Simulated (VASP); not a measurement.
Crystal: Zr5Al4.

```xyz
18
Lattice="8.4595 0.0000 0.0000 -4.2298 7.3262 0.0000 0.0000 0.0000 5.7931" Properties=species:S:1:pos:R:3 pbc="T T T"
Zr    1.2270    2.1252    4.3448
Zr   -3.0028    5.2010    4.3448
Zr   -1.2270    2.1252    1.4483
Zr    6.0056    0.0000    4.3448
Zr    0.0000    4.8841    2.8965
Zr    3.0028    5.2010    1.4483
Zr    2.4539    0.0000    1.4483
Zr    4.2298    2.4421    2.8965
Zr    4.2298    2.4421    0.0000
Zr    0.0000    4.8841    0.0000
Al   -2.6650    4.6159    1.4483
Al    1.5648    2.7103    1.4483
Al    5.3300    0.0000    1.4483
Al    0.0000    0.0000    0.0000
Al    3.1295    0.0000    4.3448
Al    2.6650    4.6159    4.3448
Al    0.0000    0.0000    2.8965
Al   -1.5648    2.7103    4.3448
```

```yaml
Program: VASP 6.6.1
Task: relaxation of cell and atoms
Functional: PBEsol
Potentials_or_basis: VASP PAW PBE potentials, release 64 (Zr_sv, Al)
Cutoff: 600 eV
k_mesh: 6 × 6 × 6
Occupations: gaussian, width 0.1 eV
Spin: no spin polarisation
```

At the start: pressure -3.0 GPa; volume 19.95 Å³/atom.

Q: How do energy, volume and symmetry change on relaxing?

A: Over 14 steps the energy falls by 5.6 meV/atom and the volume is 19.36 Å³/atom (-2.9 %); space group P6_3/mcm (No. 193, to 0.1 Å) before and after.

Step by step:
```tsv
step	energy change (eV)	largest force (eV/Å)	pressure (GPa)	volume (Å³)
1	0.0000	0.0214	-2.96	359.03
2	-0.0187	0.0781	2.92	340.22
3	-0.0962	0.0449	-0.01	348.93
4	-0.0962	0.0461	0.06	348.73
5	-0.0975	0.0418	0.06	348.67
6	-0.0979	0.0335	0.07	348.55
7	-0.0980	0.0348	0.06	348.59
8	-0.0991	0.0254	-0.05	348.91
9	-0.0996	0.0102	-0.24	349.44
10	-0.1001	0.0055	-0.15	349.12
11	-0.1004	0.0013	-0.03	348.71
12	-0.1004	0.0014	-0.04	348.74
13	-0.1004	0.0011	-0.02	348.65
14	-0.1004	0.0012	0.01	348.56
```

Final structure:
```
CELL_PARAMETERS angstrom
8.38191 0.00000 0.00000
-4.19096 7.25895 0.00000
0.00000 0.00000 5.72878
ATOMIC_POSITIONS crystal
Zr 0.29214 0.29214 0.75000
Zr 0.00000 0.70786 0.75000
Zr 0.00000 0.29214 0.25000
Zr 0.70786 0.00000 0.75000
Zr 0.33333 0.66667 0.50000
Zr 0.70786 0.70786 0.25000
Zr 0.29214 0.00000 0.25000
Zr 0.66667 0.33333 0.50000
Zr 0.66667 0.33333 0.00000
Zr 0.33333 0.66667 0.00000
Al 0.00000 0.63169 0.25000
Al 0.36831 0.36831 0.25000
Al 0.63169 0.00000 0.25000
Al 0.00000 0.00000 0.00000
Al 0.36831 0.00000 0.75000
Al 0.63169 0.63169 0.75000
Al 0.00000 0.00000 0.50000
Al 0.00000 0.36831 0.75000
```

Caveat: the PAW data sets were made with another functional, which shifts forces and pressure a little.

Timing: the PBEsol cell relaxation behind this (18 atoms in its input) needed 92 min of wall time on 2 MPI ranks of Intel Xeon 6975P-C (Granite Rapids). Launch command: `mpirun -np 2 vasp_std > vasp.out`. The host was shared with other jobs, which can slow a run.
